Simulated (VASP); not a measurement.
Wanted: the native input for a VASP 6.6.1 run.

| Quantity | Value |
| --- | --- |
| Task | relaxation of cell and atoms |
| Functional | PBE |
| Potentials or basis | VASP PAW PBE potentials, release 64 (Dy_3, Ta_pv, F), 4f in core |
| Cutoff | 600 eV |
| k mesh | 6 × 6 × 12 |
| Occupations | gaussian, width 0.1 eV |
| Spin | no spin polarisation |
| Dipole correction | no |
| Further INCAR settings | ALGO = Normal; EDIFF = 1e-07; IBRION = 2; EDIFFG = -0.01; NSW = 100; ISIF = 3 |

The structure of Dy3TaF2 lies in POSCAR:

```
Dy3TaF2
1.0
    6.7265858411      0.0000000000      0.0000000000
   -3.3632929205      5.8253942191      0.0000000000
    0.0000000000      0.0000000000      2.9586392585
Dy Ta F
3 1 2
Direct
    0.0000000000      0.5000000000      0.0000000000
    0.5000000000      0.0000000000      0.0000000000
    0.5000000000      0.5000000000      0.0000000000
    0.0000000000      0.0000000000      0.5000000000
    0.3333333333      0.6666666667      0.5000000000
    0.6666666667      0.3333333333      0.5000000000
```

The cell was generated, and may not be a known phase.

These files were run (other wordings do the same):

INCAR

```
ALGO = Normal
EDIFF = 1E-7
EDIFFG = -0.01
ENCUT = 600
GGA = PE
GGA_COMPAT = F
IBRION = 2
ISIF = 3
ISMEAR = 0
LASPH = T
LCHARG = F
LMAXMIX = 6
LREAL = F
LWAVE = F
NELM = 200
NELMIN = 4
NSW = 100
PREC = Accurate
SIGMA = 0.1
```

KPOINTS

```
k-points
0
Gamma
  6 6 12
```

Potentials or basis: VASP PAW PBE potentials, release 64 (Dy_3, Ta_pv, F), 4f in core.

Run with:

```bash
$ cat potpaw_PBE.64/Dy_3/POTCAR potpaw_PBE.64/Ta_pv/POTCAR potpaw_PBE.64/F/POTCAR > POTCAR
$ mpirun -np 1 vasp_std > vasp.out
```

Results of the run:

* Relaxed volume: 19.42 Å³/atom
* Relaxed cell: a = 6.780 Å, b = 6.780 Å, c = 2.928 Å, α = 90.00°, β = 90.00°, γ = 120.00°
* Space group after relaxing (to 0.1 Å): P6/mmm (No. 191)
* Energy gained by relaxing: 1.7 meV/atom
* Ionic steps: 3
* Pressure after relaxing: 0.0 GPa
* Band gap on the k mesh: zero (bands 26 and 27 overlap by 1.71 eV)

Caveat: spin-orbit coupling is left out, which moves the levels of the heavy elements; the 4f electrons are frozen in the core, so they carry no moment and show no levels; the run has no spin polarisation.

Run time: 8.1 min on 1 thread of Intel(R) Xeon(R) Platinum 8488C (Sapphire Rapids) (shared host), peak memory 0.41 GiB.
